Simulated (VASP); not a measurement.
# V (Im-3m) in VASP: single point with PBEsol

Aim: the single point of V with PBEsol.

Program: VASP 6.6.1. These are calculated values, not measurements. Logs are shortened: lines on timing, memory, paths and dates and some standing lists are left out, and cuts for length are marked.

## 1. The cell of the first run

It takes space group Im-3m (No. 229, cubic). Conventional cell: a = 3.029 Å, b = 3.029 Å, c = 3.029 Å, α = 90.00°, β = 90.00°, γ = 90.00°. Within 3.5 Å of V (site symmetry m-3m) lie 14 V at 2.62 to 3.03 Å.

## 2. Single point, PBEsol, collinear spin, ferromagnetic start

INCAR

```
PREC = Accurate
ENCUT = 500
EDIFF = 1E-6
ISMEAR = 0
SIGMA = 0.1
LREAL = F
LASPH = T
NELM = 200
ALGO = Normal
ISIF = 2
LWAVE = F
LCHARG = F
ISPIN = 2
MAGMOM = 2
LORBIT = 11
LMAXMIX = 4
GGA = PS
NBANDS = 16
GGA_COMPAT = F
```

KPOINTS

```
regular mesh
0
Gamma
  8 8 8
```

POSCAR

```
V
1.0
   -1.5143500000      1.5143500000      1.5143500000
    1.5143500000     -1.5143500000      1.5143500000
    1.5143500000      1.5143500000     -1.5143500000
V
1
Direct
    0.0000000000      0.0000000000      0.0000000000
```

Potentials or basis: VASP PAW PBE potentials, release 64 (V_sv).

On the command line:

```bash
$ cat potpaw_PBE.64/V_sv/POTCAR > POTCAR
$ mpirun -np 1 vasp_std > vasp.out
```

OUTCAR:

```text
PREC = Accurate
   ENCUT = 500
   EDIFF = 1E-6
   ISMEAR = 0
   LREAL = F
   LASPH = T
   NELM = 200
   ISIF = 2
   ISPIN = 2
   LORBIT = 11
   GGA = PS

 ion  position               nearest neighbor table
   1  0.000  0.000  0.000-

  LATTYP: Found a body centered cubic cell.
 ALAT       =     3.0287000000

  Lattice vectors:

 A1 = (  -1.5143500000,   1.5143500000,   1.5143500000)
 A2 = (   1.5143500000,  -1.5143500000,   1.5143500000)
 A3 = (   1.5143500000,   1.5143500000,  -1.5143500000)

Analysis of symmetry for initial positions (statically):
=====================================================================
 Subroutine PRICEL returns:
 Original cell was already a primitive cell.

 Routine SETGRP: Setting up the symmetry group for a
 body centered cubic supercell.

 Subroutine GETGRP returns: Found 48 space group operations
 (whereof 48 operations were pure point group operations)
 out of a pool of 48 trial point group operations.

The static configuration has the point symmetry O_h .

Analysis of symmetry for dynamics (positions and initial velocities):
=====================================================================
 Subroutine PRICEL returns:
 Original cell was already a primitive cell.

 Routine SETGRP: Setting up the symmetry group for a
 body centered cubic supercell.

 Subroutine GETGRP returns: Found 48 space group operations
 (whereof 48 operations were pure point group operations)
 out of a pool of 48 trial point group operations.

The dynamic configuration has the point symmetry O_h .

Analysis of structural, dynamic, and magnetic symmetry:
=====================================================================
 Subroutine PRICEL returns:
 Original cell was already a primitive cell.

 Routine SETGRP: Setting up the symmetry group for a
 body centered cubic supercell.

 Subroutine GETGRP returns: Found 48 space group operations
 (whereof 48 operations were pure point group operations)
 out of a pool of 48 trial point group operations.

The overall configuration has the point symmetry O_h .

 Subroutine INISYM returns: Found 48 space group operations
 (whereof 48 operations are pure point group operations),
 and found     1 'primitive' translations

----------------------------------------------------------------------------------------

                                     Primitive cell

  volume of cell :      13.8912

  direct lattice vectors                    reciprocal lattice vectors
    -1.514350000  1.514350000  1.514350000     0.000000000  0.330174662  0.330174662
     1.514350000 -1.514350000  1.514350000     0.330174662  0.000000000  0.330174662
     1.514350000  1.514350000 -1.514350000     0.330174662  0.330174662  0.000000000

  length of vectors
     2.622931140  2.622931140  2.622931140     0.466937486  0.466937486  0.466937486

  position of ions in fractional coordinates (direct lattice)
     0.000000000  0.000000000  0.000000000

  ion indices of the primitive-cell ions
   primitive index   ion index
                 1           1

----------------------------------------------------------------------------------------

 KPOINTS: regular mesh

Automatic generation of k-mesh.
 Grid dimensions read from file:
 generate k-points for:    8    8    8

 Generating k-lattice:

  Cartesian coordinates                     Fractional coordinates (reciprocal lattice)
     0.000000000  0.041271833  0.041271833     0.125000000  0.000000000  0.000000000
     0.041271833  0.000000000  0.041271833     0.000000000  0.125000000  0.000000000
     0.041271833  0.041271833  0.000000000     0.000000000  0.000000000  0.125000000

  Length of vectors
     0.058367186  0.058367186  0.058367186

  Shift w.r.t. Gamma in fractional coordinates (k-lattice)
     0.000000000  0.000000000  0.000000000

 Subroutine IBZKPT returns following result:
 ===========================================

 Found     29 irreducible k-points:

 Following reciprocal coordinates:
            Coordinates               Weight
  0.000000  0.000000  0.000000      1.000000
  0.125000  0.000000  0.000000     12.000000
  0.250000  0.000000  0.000000     12.000000
  0.375000  0.000000  0.000000     12.000000
  0.500000  0.000000  0.000000      6.000000
  0.125000  0.125000  0.000000     24.000000
[... 16 lines left out ...]
 -0.250000  0.250000  0.250000      6.000000
 -0.375000  0.375000  0.250000     24.000000
 [... further k-points ...]
   k-points           NKPTS =     29   k-points in BZ     NKDIM =     29   number of bands    NBANDS=     16
   number of dos      NEDOS =    301   number of ions     NIONS =      1
   total plane-waves  NPLWV =   8000
   dimension x,y,z NGX =    20 NGY =   20 NGZ =   20
   dimension x,y,z NGXF=    40 NGYF=   40 NGZF=   40
   ions per type =               1
   NGX,Y,Z   is equivalent  to a cutoff of  12.68, 12.68, 12.68 a.u.
   NGXF,Y,Z  is equivalent  to a cutoff of  25.35, 25.35, 25.35 a.u.
 SYSTEM =  unknown system
   PREC   = accura    normal or accurate (medium, high low for compatibility)
   ISTART =      0    job   : 0-new  1-cont  2-samecut
   ICHARG =      2    charge: 1-file 2-atom 10-const
   ISPIN  =      2    spin polarized calculation?
   LNONCOLLINEAR =      F non collinear calculations
   LSORBIT =      F    spin-orbit coupling
   LASPH  =      T    aspherical Exc in radial PAW
   ENCUT  =  500.0 eV  36.75 Ry    6.06 a.u.   4.78  4.78  4.78*2*pi/ulx,y,z
   NELM   =    200;   NELMIN=  2; NELMDL= -5     # of ELM steps
   EDIFF  = 0.1E-05   stopping-criterion for ELM
   LREAL  =      F    real-space projection
   EDIFFG = 0.1E-04   stopping-criterion for IOM
   NSW    =      0    number of steps for IOM
   IBRION =     -1    ionic relax: 0-MD 1-quasi-New 2-CG
   NFREE  =      0    steps in history (QN), initial steepest desc. (CG)
   ISIF   =      2    stress and relaxation
   ISYM   =      2    0-nonsym 1-usesym 2-fastsym
   POTIM  = 0.5000    time-step for ionic-motion
   TEBEG  =    0.0;   TEEND  =   0.0 temperature during run
   PSTRESS=    0.0 pullay stress
   NELECT =      13.0000    total number of electrons
   NUPDOWN=      -1.0000    fix difference up-down
   EMIN   =  10.00;   EMAX   =-10.00  energy-range for DOS
   EFERMI =   0.00;   METHOD = LEGACY
   ISMEAR =     0;   SIGMA  =   0.10  broadening in eV -4-tet -1-fermi 0-gaus
   EFERMI_NEDOS =   21; number of points for ismear=-14 and -15
   IALGO  =     38    algorithm
   IMIX   =      4    mixing-type and parameters
     AMIX     =   0.40;   BMIX     =  1.00
     AMIX_MAG =   1.60;   BMIX_MAG =  1.00
  volume/ion in A,a.u.               =      13.89        93.74
  Fermi-wavevector in a.u.,A,eV,Ry     =   1.601313  3.026044 34.888125  2.564205
  Thomas-Fermi vector in A             =   2.698311
   LORBIT       =     11    0 simple, 1 ext, 2 COOP (PROOUT), +10 PAW based schemes
   GGA     = PS    functional components
   LHFCALC =     F    Hartree Fock is set to
   AEXX    =    0.0000 exact exchange contribution
   IVDW    =     0    specifies the selected vdW correction
   LEPSILON=     F    determine dielectric tensor
   LRPA    =     F    only Hartree local field effects (RPA)
 spin polarized calculation
 Gauss-broadening in eV      SIGMA  =   0.10
  energy-cutoff  :      500.00
  volume of cell :       13.89
 maximum number of plane-waves:       370
   NGX =  9   NGY =  9   NGZ =  9

 number of electron      12.9999997 magnetization       0.0027998

 number of electron      12.9999997 magnetization      -0.0001407

 Free energy of the ion-electron system (eV)
  ---------------------------------------------------
  ext. energy  EPLUGINS =         0.00000000
  ---------------------------------------------------
  free energy    TOTEN  =        -9.61307232 eV

  energy without entropy =       -9.60231062  energy(sigma->0) =       -9.60769147

 E-fermi :   9.2127     XC(G=0): -12.8839

 val. band max:        9.2049456529   @ k =   0.5000   0.5000   0.1250
 cond. band min:       9.2354056296   @ k =  -0.2500   0.2500   0.1250
 fundamental gap:      0.0304599767
 Fermi energy:         9.2126923363

 spin component 1

 k-point     1 :       0.0000    0.0000    0.0000
  band No.  band energies     occupation
      1     -54.2813      1.00000
      2     -27.7324      1.00000
      3     -27.7324      1.00000
      4     -27.7324      1.00000
      5       2.6562      1.00000
      6       9.6225      0.00000
[... 8 lines left out ...]
     15      36.2338      0.00000
     16      40.2109      0.00000
[... 419 lines left out ...]
 k-point    24 :      -0.3750    0.3750    0.2500
  band No.  band energies     occupation
      1     -54.0634      1.00000
      2     -28.3437      1.00000
      3     -28.1074      1.00000
      4     -28.0324      1.00000
      5       7.0225      1.00000
      6       7.7930      1.00000
[... 8 lines left out ...]
     15      38.0712      0.00000
     16      38.3111      0.00000

 [... further k-points ...]

 spin component 2

 k-point     1 :       0.0000    0.0000    0.0000
  band No.  band energies     occupation
      1     -54.2814      1.00000
      2     -27.7325      1.00000
      3     -27.7325      1.00000
      4     -27.7325      1.00000
      5       2.6561      1.00000
      6       9.6224      0.00000
[... 8 lines left out ...]
     15      36.2337      0.00000
     16      40.2109      0.00000
[... 419 lines left out ...]
 k-point    24 :      -0.3750    0.3750    0.2500
  band No.  band energies     occupation
      1     -54.0635      1.00000
      2     -28.3438      1.00000
      3     -28.1075      1.00000
      4     -28.0325      1.00000
      5       7.0224      1.00000
      6       7.7929      1.00000
[... 8 lines left out ...]
     15      38.0712      0.00000
     16      38.3111      0.00000

 [... further k-points ...]

------------------------ aborting loop because EDIFF is reached ----------------------------------------

  FORCE on cell =-STRESS in cart. coord.  units (eV):
  Direction    XX          YY          ZZ          XY          YZ          ZX
  --------------------------------------------------------------------------------------
  -------------------------------------------------------------------------------------
  Total       -1.1345007     -1.1345007     -1.1345007      0.0000000      0.0000000      0.0000000
  in kB     -130.8508524   -130.8508524   -130.8508524      0.0000000      0.0000000      0.0000000
  external PRESSURE =    -130.8508524 kB  Pullay stress =       0.0000000 kB

 VOLUME and BASIS-vectors are now :
 -----------------------------------------------------------------------------
  energy-cutoff  :      500.00
  volume of cell :       13.89
      direct lattice vectors                 reciprocal lattice vectors
    -1.514350000  1.514350000  1.514350000     0.000000000  0.330174662  0.330174662
     1.514350000 -1.514350000  1.514350000     0.330174662  0.000000000  0.330174662
     1.514350000  1.514350000 -1.514350000     0.330174662  0.330174662  0.000000000

 POSITION                                       TOTAL-FORCE (eV/Angst)
 -----------------------------------------------------------------------------------
      0.00000      0.00000      0.00000        -0.000000      0.000000      0.000000
 -----------------------------------------------------------------------------------
    total drift:                                0.000000      0.000000      0.000000

  FREE ENERGIE OF THE ION-ELECTRON SYSTEM (eV)
  ---------------------------------------------------
  free  energy   TOTEN  =        -9.6130723168 eV

  energy  without entropy=       -9.6023106207  energy(sigma->0) =       -9.60769147

 total charge

# of ion       s       p       d       tot
------------------------------------------
    1        2.334   6.205   3.075  11.614

 magnetization (x)

# of ion       s       p       d       tot
------------------------------------------
    1       -0.000  -0.000  -0.000  -0.000
```

Run time: 17 s. Hardware: 1 thread of Intel Xeon 8481C, shared host; peak memory 0.13 GiB.

Results:

```yaml
Free_energy: -9.6131 eV
Pressure: -13.1 GPa
Net_moment: 0.00 μB per cell
Valence_electrons_inside_the_program's_atomic_spheres: V 11.61
```

Caveat: the k points lie up to 0.37 Å⁻¹ apart; the moments typed at the start vanished in this run; the PAW data sets were made with another functional, which shifts forces and pressure a little.
